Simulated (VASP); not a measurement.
Hg, 3 atoms in the cell. The structure is hexagonal, space group P6/mmm (No. 191). Conventional cell: a = 5.167 Å, b = 5.167 Å, c = 2.945 Å, α = 90.00°, β = 90.00°, γ = 120.00°. Within 3.9 Å of Hg (site symmetry 6/mmm) lie 14 Hg at 2.94 to 3.33 Å. Within 3.9 Å of Hg (site symmetry -6m2) lie 11 Hg at 2.94 to 3.33 Å. 

- Program: VASP 6.6.1
- Task: single point
- Functional: LDA
- Potentials or basis: VASP PAW LDA potentials, release 64 (Hg)
- Cutoff: 520 eV
- k mesh: 9 × 9 × 14
- Occupations: fermi-dirac, width 0.1 eV
- Spin: no spin polarisation
- Dipole correction: no
- Further INCAR settings: ALGO = Normal; EDIFF = 1e-06; NBANDS = 25

Potentials or basis: VASP PAW LDA potentials, release 64 (Hg).

Launch:

```console
$ cat potpaw_LDA.64/Hg/POTCAR > POTCAR
$ mpirun -np 1 vasp_std > vasp.out
```

Hardware: 1 thread of Intel(R) Xeon(R) 6975P-C (Granite Rapids), with other jobs on the host.

How long does it take, and how much memory?

Wall time 43 s on 1 thread of Intel(R) Xeon(R) 6975P-C (Granite Rapids) (shared host), peak memory 0.24 GiB. Counts: scf iterations 11, k points 96.
